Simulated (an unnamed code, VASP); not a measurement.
**One calculation of SnTe, two programs**

The input POSCAR:

```
SnTe
1.0
    0.0000000000      3.1893303446      3.1893303446
    3.1893303446      0.0000000000      3.1893303446
    3.1893303446      3.1893303446      0.0000000000
Sn Te
1 1
Direct
    0.0000000000      0.0000000000      0.0000000000
    0.5000000000      0.5000000000      0.5000000000
```

Contents of INCAR.step1:

```
SYSTEM = SnTe
  ALGO = Normal
  EDIFF = 1E-5
  ENCUT = 520
  GGA = PE
  ISIF = 2
  ISMEAR = -1
  LASPH = .TRUE.
  LCHARG = .FALSE.
  LREAL = .FALSE.
  LWAVE = .TRUE.
  NBANDS = 17
  NELM = 60
  PREC = Accurate
  SIGMA = 0.02
```

INCAR.step2

```
SYSTEM = SnTe
  ALGO = Normal
  EDIFF = 1E-6
  ENCUT = 520
  GGA = PE
  HFSCREEN = 0.2079
  ISIF = 2
  ISMEAR = -1
  ISTART = 1
  LASPH = .TRUE.
  LCHARG = .FALSE.
  LHFCALC = .TRUE.
  LREAL = .FALSE.
  LWAVE = .FALSE.
  NBANDS = 17
  NELM = 60
  PREC = Accurate
  PRECFOCK = Normal
  SIGMA = 0.02
```

The input KPOINTS:

```
k-points
0
G
  6 6 6
  0 0 0
```

Input for the unnamed code:

```yaml
crystal:
  lattice:
    - [0.0, 3.1893303446, 3.1893303446]
    - [3.1893303446, 0.0, 3.1893303446]
    - [3.1893303446, 3.1893303446, 0.0]
  atoms:
    - { symbol: Sn, position: [0.0, 0.0, 0.0] }
    - { symbol: Te, position: [0.5, 0.5, 0.5] }
kpoints:
  mp_grid: { grid: [6, 6, 6] }
  band_path:
    path:
      - [0.0, 0.0, 0.0]
      - [0.5, 0.0, 0.5]
      - [0.625, 0.25, 0.625]
      - [0.375, 0.375, 0.75]
      - [0.5, 0.5, 0.5]
      - [0.5, 0.25, 0.75]
    npoints: 1
hamiltonian:
  xc: hse06
scf:
  occupations: { method: fermi_dirac, width: 0.02 }
  n_extra_bands: 4
output:
  forces: true
  stress: true
  eigenvalues: true
```

Alike in both runs: task single point; functional HSE06; k mesh 6 × 6 × 6; occupations fermi-dirac, width 0.02 eV; no spin polarisation.

|  | VASP | unnamed code |
| --- | --- | --- |
| version | VASP 6.6.1 | unnamed code |
| potentials or method | VASP PAW PBE potentials, release 64 (Sn_d, Te) | plane waves, PAW |
| plane-wave cutoff (eV) | 520 | 420 |
| valence electrons in the cell | 20 | 30 |

|  | VASP | unnamed code | unnamed code less VASP |
| --- | --- | --- | --- |
| pressure (GPa) | -0.5 | -0.3 | +0.20 |

The functional is the same, so the differences come from potentials, cutoffs and numerics. VASP's potentials hold 20 valence electrons a cell and the unnamed code's 30, so a difference there can come from the potentials and not from the codes. The unnamed code's warnings: stress exchange threshold loose, stress scf threshold loose.

Neither program's run includes spin-orbit coupling.
